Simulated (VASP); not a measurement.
Wanted: the native input for a VASP 6.6.1 run.

- Task: single point
- Functional: LDA
- Potentials or basis: VASP PAW LDA potentials, release 64 (As, Mn_pv)
- Cutoff: 520 eV
- k mesh: 8 × 8 × 5
- Occupations: fermi-dirac, width 0.05 eV
- Spin: collinear spin, ferromagnetic start
- Starting moments: [0.0, 0.0, 4.0, 4.0] μB
- Dipole correction: no
- Further INCAR settings: ALGO = Normal; EDIFF = 1e-06; NBANDS = 30

The structure of MnAs lies in POSCAR:

```
MnAs
1.0
    3.7100000000      0.0000000000      0.0000000000
   -1.8550000000      3.2129542480      0.0000000000
    0.0000000000      0.0000000000      5.6910000000
As Mn
2 2
Direct
    0.6666666667      0.3333333333      0.7500000000
    0.3333333333      0.6666666667      0.2500000000
    0.0000000000      0.0000000000      0.5000000000
    0.0000000000      0.0000000000      0.0000000000
```

These files were run (other wordings do the same):

INCAR

```
SYSTEM = MnAs
ALGO = Normal
EDIFF = 1E-6
ENCUT = 520
ISIF = 2
ISMEAR = -1
ISPIN = 2
LASPH = .True.
LCHARG = .False.
LMAXMIX = 4
LORBIT = 11
LREAL = .False.
LWAVE = .False.
MAGMOM = 0 0 4 4
NBANDS = 30
NELM = 150
PREC = Accurate
SIGMA = 0.05
```

KPOINTS

```
k-points
0
Gamma
  8 8 5
  0 0 0
```

Potentials or basis: VASP PAW LDA potentials, release 64 (As, Mn_pv).

Run with:

```sh
$ cat potpaw_LDA.64/As/POTCAR potpaw_LDA.64/Mn_pv/POTCAR > POTCAR
$ mpirun -np 1 vasp_std > vasp.out
```

Results of the run:

The pressure is -15.2 GPa, the net moment is 5.64 μB per cell and the site moments are As -0.10; Mn +2.86 μB. The valence electrons inside the program's atomic spheres are As 2.77; Mn 11.62.

Caveat: the cell stands under tension; the run started ferromagnetic, and an antiferromagnetic order may lie lower in energy.

Run time: 51 s on 1 thread of Intel(R) Xeon(R) 6975P-C (Granite Rapids), with other jobs on the host, peak memory 0.22 GiB.
